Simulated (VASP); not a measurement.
Set up this calculation in VASP 6.6.1, as the native input.

```
Task                   : single point
Functional             : PBE
Potentials or basis    : VASP PAW PBE potentials, release 64 (Ru_pv)
Cutoff                 : 520 eV
k mesh                 : 24 × 24 × 12
Occupations            : gaussian, width 0.15 eV
Spin                   : no spin polarisation
Dipole correction      : no
Further INCAR settings : ALGO = Fast; EDIFF = 1e-06; NBANDS = 21
```

The structure of Ru lies in POSCAR:

```
Ru
1.0
    2.7057993342      0.0000000000      0.0000000000
   -1.3528996671      2.3432909610      0.0000000000
    0.0000000000      0.0000000000      4.2819000000
Ru
2
Direct
    0.3013270647      0.6026541294      0.1799376445
    0.6666666667      0.3333333333      0.7500000000
```

This cell differs from its parent crystal: atom 1 (Ru) moved by (-0.150, -0.300) A along y and z.

These files were run (other wordings do the same):

INCAR

```
PREC = Accurate
ENCUT = 520
EDIFF = 1E-6
ISMEAR = 0
SIGMA = 0.15
LREAL = False
LASPH = True
NELM = 100
ALGO = Fast
ISIF = 2
LWAVE = False
LCHARG = False
GGA = PE
NBANDS = 21
```

KPOINTS

```
regular mesh
0
Gamma
  24 24 12
```

Potentials or basis: VASP PAW PBE potentials, release 64 (Ru_pv).

Launch:

```console
$ cat potpaw_PBE.64/Ru_pv/POTCAR > POTCAR
$ mpirun -np 1 vasp_std > vasp.out
```

Results of the run:

- Pressure: 23.0 GPa
- Largest force: 5.007 eV/Å
- Band gap on the k mesh: zero (bands 14 and 15 overlap by 2.69 eV)

Caveat: the cell differs from its parent crystal (atom 1 (Ru) moved by (-0.150, -0.300) A along y and z); the stress differs along the axes, from 10 to 39 GPa; forces of over 1 eV/Å act on the atoms, so gaps and moduli don't describe the material at rest.

Wall time 16 min on 1 thread of Intel(R) Xeon(R) Platinum 8375C CPU @ 2.90GHz (Ice Lake) (shared host), peak memory 0.82 GiB.
